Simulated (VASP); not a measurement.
SiGe2, 3 atoms in the cell. The structure is orthorhombic, space group Immm (No. 71). The conventional cell has a = 3.874 Å, b = 4.559 Å, c = 6.720 Å, α = 90.00°, β = 90.00°, γ = 90.00°. Within 3.5 Å of Si (site symmetry mmm) lie 8 Ge at 2.65 to 2.76 Å. Ge (site symmetry mm2) has 4 Si at 2.65 to 2.76 Å and 6 Ge at 3.00 to 3.62 Å within 3.7 Å. The cell was generated, and may not be a known phase.

- Program: VASP 6.6.1
- Task: single point
- Functional: PBE
- Potentials or basis: VASP PAW PBE potentials, release 64 (Si, Ge_d)
- Cutoff: 500 eV
- k mesh: 6 × 6 × 6
- Occupations: gaussian, width 0.2 eV
- Spin: no spin polarisation
- Dipole correction: no
- Further INCAR settings: ALGO = Normal; EDIFF = 1e-06; NBANDS = 23

Potentials or basis: VASP PAW PBE potentials, release 64 (Si, Ge_d).

Command:

```bash
$ cat potpaw_PBE.64/Si/POTCAR potpaw_PBE.64/Ge_d/POTCAR > POTCAR
$ mpirun -np 1 vasp_std > vasp.out
```

Hardware: 1 thread of Intel(R) Xeon(R) Processor (Emerald Rapids), on a shared host.

Problem. How long does it take, and how much memory?

Solution. Wall time 58 s on 1 thread of Intel(R) Xeon(R) Processor (Emerald Rapids), with other jobs on the host, peak memory 0.22 GiB. Counts: scf iterations 12, k points 46.
